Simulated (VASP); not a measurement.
# CdH (R-3m) in VASP: notebook

CdH is run at these levels: PBE; tasks: single point, relaxation of cell and atoms.

All numbers are computed with VASP 6.6.1; they aren't measurements. Logs are shortened: lines on timing, memory, paths and dates and some standing lists are left out, and cuts for length are marked.

## Step 1: The cell of the first run

The structure is trigonal, space group R-3m (No. 166). The conventional cell has a = 3.700 Å, b = 3.700 Å, c = 6.987 Å, α = 90.00°, β = 90.00°, γ = 120.00°. Cd (site symmetry -3m) has 6 H at 2.43 Å and 6 Cd at 3.16 Å within 3.2 Å. H (site symmetry -3m) has 6 Cd at 2.43 Å and 6 H at 3.16 Å within 3.2 Å.

## Step 2: Single point, PBE

INCAR

```
ALGO     = Normal         # electronic algorithm
EDIFF    = 1E-6           # SCF threshold, eV
ENCUT    = 520            # plane-wave cutoff, eV
GGA      = PE             # functional
ISIF     = 2              # what is computed and relaxed
ISMEAR   = 0              # smearing method
LASPH    = T              # aspherical terms in the spheres
LCHARG   = T              # write CHGCAR
LELF     = T              # ELF
LREAL    = F              # projectors in reciprocal space
LVHAR    = T            
LWAVE    = F              # write WAVECAR
NBANDS   = 14             # bands
NELM     = 80             # most SCF steps
PREC     = Accurate       # precision mode
SIGMA    = 0.1            # smearing width, eV
```

KPOINTS

```
k-points
0
Gamma
  12 12 12
```

POSCAR

```
CdH
1.0
    1.8500089856      1.0681031858      2.3288384452
   -1.8500089856      1.0681031858      2.3288384452
    0.0000000000     -2.1362063716      2.3288384453
Cd H
1 1
Direct
    0.0000000000      0.0000000000      0.0000000000
    0.5000000000      0.5000000000      0.5000000000
```

Potentials or basis: VASP PAW PBE potentials, release 64 (Cd, H).

Launch:

```console
> cat potpaw_PBE.64/Cd/POTCAR potpaw_PBE.64/H/POTCAR > POTCAR
> mpirun -np 1 vasp_std > vasp.out
```

OUTCAR:

```text
EDIFF = 1E-6
   ENCUT = 520
   GGA = PE
   ISIF = 2
   ISMEAR = 0
   LASPH = T
   LREAL = F
   NELM = 80
   PREC = Accurate

 ion  position               nearest neighbor table
   1  0.000  0.000  0.000-
   2  0.500  0.500  0.500-

  LATTYP: Found a trigonal (rhomboedric) cell.
 ALAT       =     3.1602003364
 COS(alpha) =     0.3145931487

  Lattice vectors:

 A1 = (   1.8500089856,   1.0681031858,   2.3288384452)
 A2 = (  -1.8500089856,   1.0681031858,   2.3288384452)
 A3 = (   0.0000000000,  -2.1362063716,   2.3288384453)

Analysis of symmetry for initial positions (statically):
=====================================================================
 Subroutine PRICEL returns:
 Original cell was already a primitive cell.

 Routine SETGRP: Setting up the symmetry group for a
 trigonal (rhombohedral) supercell.

 Subroutine GETGRP returns: Found 12 space group operations
 (whereof 12 operations were pure point group operations)
 out of a pool of 12 trial point group operations.

The static configuration has the point symmetry D_3d.

Analysis of symmetry for dynamics (positions and initial velocities):
=====================================================================
 Subroutine PRICEL returns:
 Original cell was already a primitive cell.

 Routine SETGRP: Setting up the symmetry group for a
 trigonal (rhombohedral) supercell.

 Subroutine GETGRP returns: Found 12 space group operations
 (whereof 12 operations were pure point group operations)
 out of a pool of 12 trial point group operations.

The dynamic configuration has the point symmetry D_3d.

 Subroutine INISYM returns: Found 12 space group operations
 (whereof 12 operations are pure point group operations),
 and found     1 'primitive' translations

----------------------------------------------------------------------------------------

                                     Primitive cell

  volume of cell :      27.6107

  direct lattice vectors                    reciprocal lattice vectors
     1.850008986  1.068103186  2.328838445     0.270268958  0.156039855  0.143132871
    -1.850008986  1.068103186  2.328838445    -0.270268958  0.156039855  0.143132871
     0.000000000 -2.136206372  2.328838445     0.000000000 -0.312079711  0.143132871

  length of vectors
     3.160200336  3.160200336  3.160200336     0.343337683  0.343337683  0.343337683

  position of ions in fractional coordinates (direct lattice)
     0.000000000  0.000000000  0.000000000
     0.500000000  0.500000000  0.500000000

  ion indices of the primitive-cell ions
   primitive index   ion index
                 1           1
                 2           2

----------------------------------------------------------------------------------------

 KPOINTS: k-points

Automatic generation of k-mesh.
 Grid dimensions read from file:
 generate k-points for:   12   12   12

 Generating k-lattice:

  Cartesian coordinates                     Fractional coordinates (reciprocal lattice)
     0.022522413  0.013003321  0.011927739     0.083333333  0.000000000  0.000000000
    -0.022522413  0.013003321  0.011927739     0.000000000  0.083333333  0.000000000
     0.000000000 -0.026006643  0.011927739     0.000000000  0.000000000  0.083333333

  Length of vectors
     0.028611474  0.028611474  0.028611474

  Shift w.r.t. Gamma in fractional coordinates (k-lattice)
     0.000000000  0.000000000  0.000000000

 Subroutine IBZKPT returns following result:
 ===========================================

 Found    189 irreducible k-points:

 Following reciprocal coordinates:
            Coordinates               Weight
  0.000000  0.000000  0.000000      1.000000
  0.083333 -0.000000  0.000000      6.000000
  0.166667 -0.000000  0.000000      6.000000
  0.250000 -0.000000  0.000000      6.000000
  0.333333  0.000000  0.000000      6.000000
  0.416667  0.000000  0.000000      6.000000
[... 16 lines left out ...]
  0.500000  0.166667  0.000000     12.000000
 -0.416667  0.166667 -0.000000     12.000000
 [... further k-points ...]
   k-points           NKPTS =    189   k-points in BZ     NKDIM =    189   number of bands    NBANDS=     14
   number of dos      NEDOS =    301   number of ions     NIONS =      2
   total plane-waves  NPLWV =  13824
   dimension x,y,z NGX =    24 NGY =   24 NGZ =   24
   dimension x,y,z NGXF=    48 NGYF=   48 NGZF=   48
   ions per type =               1   1
   NGX,Y,Z   is equivalent  to a cutoff of  12.63, 12.63, 12.63 a.u.
   NGXF,Y,Z  is equivalent  to a cutoff of  25.25, 25.25, 25.25 a.u.
 SYSTEM =  unknown system
   PREC   = accura    normal or accurate (medium, high low for compatibility)
   ISTART =      0    job   : 0-new  1-cont  2-samecut
   ICHARG =      2    charge: 1-file 2-atom 10-const
   ISPIN  =      1    spin polarized calculation?
   LNONCOLLINEAR =      F non collinear calculations
   LSORBIT =      F    spin-orbit coupling
   LASPH  =      T    aspherical Exc in radial PAW
   ENCUT  =  520.0 eV  38.22 Ry    6.18 a.u.   5.88  5.88  5.88*2*pi/ulx,y,z
   NELM   =     80;   NELMIN=  2; NELMDL= -5     # of ELM steps
   EDIFF  = 0.1E-05   stopping-criterion for ELM
   LREAL  =      F    real-space projection
   EDIFFG = 0.1E-04   stopping-criterion for IOM
   NSW    =      0    number of steps for IOM
   IBRION =     -1    ionic relax: 0-MD 1-quasi-New 2-CG
   NFREE  =      0    steps in history (QN), initial steepest desc. (CG)
   ISIF   =      2    stress and relaxation
   ISYM   =      2    0-nonsym 1-usesym 2-fastsym
   POTIM  = 0.5000    time-step for ionic-motion
   TEBEG  =    0.0;   TEEND  =   0.0 temperature during run
   PSTRESS=    0.0 pullay stress
   NELECT =      13.0000    total number of electrons
   NUPDOWN=      -1.0000    fix difference up-down
   EMIN   =  10.00;   EMAX   =-10.00  energy-range for DOS
   EFERMI =   0.00;   METHOD = LEGACY
   ISMEAR =     0;   SIGMA  =   0.10  broadening in eV -4-tet -1-fermi 0-gaus
   EFERMI_NEDOS =   21; number of points for ismear=-14 and -15
   IALGO  =     38    algorithm
   IMIX   =      4    mixing-type and parameters
     AMIX     =   0.40;   BMIX     =  1.00
     AMIX_MAG =   1.60;   BMIX_MAG =  1.00
  volume/ion in A,a.u.               =      13.81        93.16
  Fermi-wavevector in a.u.,A,eV,Ry     =   1.273591  2.406738 22.069121  1.622035
  Thomas-Fermi vector in A             =   2.406406
   LORBIT       =      0    0 simple, 1 ext, 2 COOP (PROOUT), +10 PAW based schemes
   GGA     = PE    functional components
   LHFCALC =     F    Hartree Fock is set to
   AEXX    =    0.0000 exact exchange contribution
   IVDW    =     0    specifies the selected vdW correction
   LEPSILON=     F    determine dielectric tensor
   LRPA    =     F    only Hartree local field effects (RPA)
 non-spin polarized calculation
 Gauss-broadening in eV      SIGMA  =   0.10
  energy-cutoff  :      520.00
  volume of cell :       27.61
 maximum number of plane-waves:       759
   NGX = 11   NGY = 11   NGZ = 11

 number of electron      12.9999991 magnetization

 Free energy of the ion-electron system (eV)
  ---------------------------------------------------
  ext. energy  EPLUGINS =         0.00000000
  ---------------------------------------------------
  free energy    TOTEN  =        -3.00028657 eV

  energy without entropy =       -2.99746142  energy(sigma->0) =       -2.99887399

 E-fermi :   2.0893     XC(G=0): -10.4441

 val. band max:        2.0668438586   @ k =  -0.2500   0.2500   0.0833
 cond. band min:       2.0908828666   @ k =   0.4167   0.2500   0.0000
 fundamental gap:      0.0240390080
 Fermi energy:         2.0893298311

 k-point     1 :       0.0000    0.0000    0.0000
  band No.  band energies     occupation
      1      -7.1771      2.00000
      2      -7.0158      2.00000
      3      -7.0158      2.00000
      4      -6.4072      2.00000
      5      -6.3285      2.00000
      6      -6.3285      2.00000
      7       6.8818      0.00000
      8      11.4075      0.00000
      9      11.4075      0.00000
     10      12.5134      0.00000
     11      15.5980      0.00000
     12      15.5980      0.00000
     13      20.7265      0.00000
     14      20.8866      0.00000

 k-point     2 :       0.0833   -0.0000    0.0000
  band No.  band energies     occupation
      1      -7.0661      2.00000
      2      -7.0117      2.00000
      3      -6.9739      2.00000
      4      -6.4082      2.00000
      5      -6.3391      2.00000
      6      -6.3319      2.00000
      7       6.3825      0.00000
      8      11.0368      0.00000
      9      11.4498      0.00000
     10      12.3514      0.00000
     11      15.7689      0.00000
     12      16.8608      0.00000
     13      19.8868      0.00000
     14      20.0624      0.00000

 k-point     3 :       0.1667   -0.0000    0.0000
  band No.  band energies     occupation
      1      -7.0038      2.00000
      2      -6.9899      2.00000
      3      -6.6093      2.00000
      4      -6.4023      2.00000
      5      -6.3642      2.00000
      6      -6.3384      2.00000
      7       5.0810      0.00000
      8      10.0732      0.00000
      9      11.5743      0.00000
     10      12.8916      0.00000
     11      16.2538      0.00000
     12      18.6341      0.00000
     13      18.6738      0.00000
     14      19.3759      0.00000

 k-point     4 :       0.2500   -0.0000    0.0000
  band No.  band energies     occupation
      1      -7.0021      2.00000
      2      -6.9675      2.00000
      3      -6.3875      2.00000
      4      -6.3843      2.00000
      5      -6.3323      2.00000
      6      -5.9425      2.00000
      7       3.3792      0.00000
      8       9.2700      0.00000
      9      11.7758      0.00000
     10      13.7346      0.00000
     11      16.6826      0.00000
     12      17.7393      0.00000
     13      17.9304      0.00000
     14      18.6424      0.00000

 k-point     5 :       0.3333    0.0000    0.0000
  band No.  band energies     occupation
      1      -7.0121      2.00000
      2      -6.9732      2.00000
      3      -6.3974      2.00000
      4      -6.3850      2.00000
      5      -6.2742      2.00000
      6      -5.0531      2.00000
      7       1.6128      2.00000
      8       8.6994      0.00000
      9      12.0409      0.00000
     10      14.5469      0.00000
     11      15.9054      0.00000
[... 276 lines left out ...]
 k-point    22 :       0.4167    0.1667    0.0000
  band No.  band energies     occupation
      1      -7.0710      2.00000
      2      -6.8493      2.00000
      3      -6.6228      2.00000
      4      -6.3734      2.00000
      5      -6.2397      2.00000
      6      -3.8282      2.00000
      7       1.1952      2.00000
      8       7.2772      0.00000
      9      10.6209      0.00000
     10      12.7634      0.00000
     11      15.2216      0.00000
     12      17.2192      0.00000
     13      18.9947      0.00000
     14      20.4045      0.00000

 k-point    23 :       0.5000    0.1667    0.0000
  band No.  band energies     occupation
      1      -7.0674      2.00000
      2      -6.8718      2.00000
      3      -6.5858      2.00000
      4      -6.3901      2.00000
      5      -6.2173      2.00000
      6      -2.8644      2.00000
      7      -0.1589      2.00000
      8       6.7269      0.00000
      9      10.5891      0.00000
     10      13.2634      0.00000
     11      16.0821      0.00000
     12      16.8137      0.00000
     13      19.0401      0.00000
     14      20.5528      0.00000

 k-point    24 :      -0.4167    0.1667   -0.0000
  band No.  band energies     occupation
      1      -7.0423      2.00000
      2      -6.8700      2.00000
      3      -6.5655      2.00000
      4      -6.4041      2.00000
      5      -6.2453      2.00000
      6      -2.9269      2.00000
      7      -0.1330      2.00000
      8       6.3192      0.00000
      9      10.7814      0.00000
     10      13.5572      0.00000
     11      16.2749      0.00000
     12      17.5579      0.00000
     13      19.0978      0.00000
     14      19.9718      0.00000

 [... further k-points ...]

------------------------ aborting loop because EDIFF is reached ----------------------------------------

  FORCE on cell =-STRESS in cart. coord.  units (eV):
  Direction    XX          YY          ZZ          XY          YZ          ZX
  --------------------------------------------------------------------------------------
  -------------------------------------------------------------------------------------
  Total        0.0452324      0.0452324      0.0422258     -0.0000000     -0.0000000      0.0000000
  in kB        2.6247179      2.6247179      2.4502509     -0.0000000     -0.0000000      0.0000000
  external PRESSURE =       2.5665622 kB  Pullay stress =       0.0000000 kB

 VOLUME and BASIS-vectors are now :
 -----------------------------------------------------------------------------
  energy-cutoff  :      520.00
  volume of cell :       27.61
      direct lattice vectors                 reciprocal lattice vectors
     1.850008986  1.068103186  2.328838445     0.270268958  0.156039855  0.143132871
    -1.850008986  1.068103186  2.328838445    -0.270268958  0.156039855  0.143132871
     0.000000000 -2.136206372  2.328838445     0.000000000 -0.312079711  0.143132871

 POSITION                                       TOTAL-FORCE (eV/Angst)
 -----------------------------------------------------------------------------------
      0.00000      0.00000      0.00000        -0.000000      0.000000     -0.000000
      0.00000      0.00000      3.49326         0.000000     -0.000000      0.000000
 -----------------------------------------------------------------------------------
    total drift:                               -0.000000     -0.000000     -0.000000

  FREE ENERGIE OF THE ION-ELECTRON SYSTEM (eV)
  ---------------------------------------------------
  free  energy   TOTEN  =        -3.0002865674 eV

  energy  without entropy=       -2.9974614200  energy(sigma->0) =       -2.99887399
```

Wall time 62 s (1 thread of Oxide Virtual Turin-like, shared host); peak memory 0.16 GiB.

What came out:

```yaml
Free_energy: -3.0003 eV
Pressure: 0.3 GPa
Band_gap_on_the_k_mesh: zero (an odd number of electrons rules out a gap without spin polarisation)
```

Levels at points of the mesh, in eV from the Fermi level:
| k point | band 3 | band 4 | band 5 | band 6 | band 7 | band 8 | band 9 | band 10 |
| --- | --- | --- | --- | --- | --- | --- | --- | --- |
| (0.00, 0.00, 0.00) | -9.11 | -8.50 | -8.42 | -8.42 | 4.79 | 9.32 | 9.32 | 10.42 |
| (0.50, 0.00, 0.00) | -8.48 | -8.48 | -8.27 | -5.53 | -2.85 | 6.14 | 10.37 | 12.72 |
| (0.50, 0.50, 0.00) | -8.41 | -8.32 | -8.07 | -2.38 | -0.83 | 2.84 | 2.96 | 7.98 |
| (0.50, 0.50, 0.50) | -8.93 | -8.11 | -8.11 | -3.88 | 0.70 | 4.03 | 7.20 | 7.20 |

Caveat: an odd number of electrons without spin polarisation forces a metal; a magnetic or distorted state may lie lower.

## Step 3: Relaxation of cell and atoms, PBE

This run uses another cell than the first one, of 13.78 Å³/atom.

INCAR

```
SYSTEM = CdH
  ALGO = Normal
  EDIFF = 1E-6
  EDIFFG = -0.025
  ENCUT = 600
  GGA = PE
  IBRION = 2
  ISIF = 3
  ISMEAR = 0
  LASPH = .TRUE.
  LCHARG = .FALSE.
  LREAL = .FALSE.
  LWAVE = .FALSE.
  NELM = 60
  NSW = 90
  PREC = Accurate
  SIGMA = 0.1
```

KPOINTS

```
k-points
0
G
  12 12 12
  0 0 0
```

POSCAR

```
CdH
1.0
    1.8613476966      1.0746495937      2.2958732197
   -1.8613476966      1.0746495937      2.2958732197
    0.0000000000     -2.1492991873      2.2958732197
Cd H
1 1
Direct
    0.0000000000      0.0000000000      0.0000000000
    0.5000000000      0.5000000000      0.5000000000
```

Potentials or basis: VASP PAW PBE potentials, release 64 (Cd, H).

Launch:

```console
> cat potpaw_PBE.64/Cd/POTCAR potpaw_PBE.64/H/POTCAR > POTCAR
> mpirun -np 1 vasp_std > vasp.out
```

Run time: 3.1 min. Hardware: 1 thread of Oxide Virtual Turin-like, shared host; peak memory 0.18 GiB.

Results (log left out):

- Free energy: -3.0001 eV
- Relaxed volume: 13.91 Å³/atom
- Relaxed cell: a = 3.165 Å, b = 3.165 Å, c = 3.165 Å, α = 71.86°, β = 71.86°, γ = 71.86°
- Space group after relaxing (to 0.1 Å): R-3m (No. 166)
- Energy gained by relaxing: 0.7 meV/atom
- Ionic steps: 5
- Pressure after relaxing: -0.1 GPa
- Band gap on the k mesh: zero (an odd number of electrons rules out a gap without spin polarisation)

Stress tensor (GPa, compression positive):
```
-0.18  0.00  0.00
 0.00 -0.18  0.00
 0.00  0.00  0.02
```

Step by step:
| step | energy change (eV) | largest force (eV/Å) | pressure (GPa) | volume (Å³) |
| --- | --- | --- | --- | --- |
| 1 | 0.0000 | 0.0000 | 0.37 | 27.55 |
| 2 | -0.0007 | 0.0000 | 0.13 | 27.68 |
| 3 | -0.0012 | 0.0000 | -0.20 | 27.86 |
| 4 | -0.0012 | 0.0000 | -0.25 | 27.89 |
| 5 | -0.0015 | 0.0000 | -0.11 | 27.81 |

Final structure:
```cif
data_structure
_symmetry_space_group_name_H-M 'P 1'
_symmetry_Int_Tables_number 1
_cell_length_a 3.1651
_cell_length_b 3.1651
_cell_length_c 3.1651
_cell_angle_alpha 71.855
_cell_angle_beta 71.855
_cell_angle_gamma 71.855
_cell_volume 27.81
loop_
_atom_site_label
_atom_site_type_symbol
_atom_site_fract_x
_atom_site_fract_y
_atom_site_fract_z
_atom_site_occupancy
Cd1 Cd 0.00000 0.00000 0.00000 1
H1 H 0.50000 0.50000 0.50000 1
```

Levels at points of the mesh, in eV from the Fermi level:
```
           k point  band 2  band 3  band 4  band 5  band 6  band 7  band 8  band 9  band 10
(0.00, 0.00, 0.00)   -9.09   -9.09   -8.48   -8.40   -8.40    4.75    9.26    9.26    10.38
(0.50, 0.00, 0.00)   -9.06   -8.47   -8.46   -8.26   -5.48   -2.85    6.13   10.34    12.68
(0.50, 0.50, 0.00)   -9.19   -8.40   -8.31   -8.06   -2.37   -0.80    2.79    2.93     8.02
(0.50, 0.50, 0.50)   -8.91   -8.91   -8.09   -8.09   -3.82    0.75    4.00    7.13     7.13
```

Caveat: an odd number of electrons without spin polarisation forces a metal; a magnetic or distorted state may lie lower.

The gap in the log of VASP goes by the Fermi energy; the results here count the filled bands.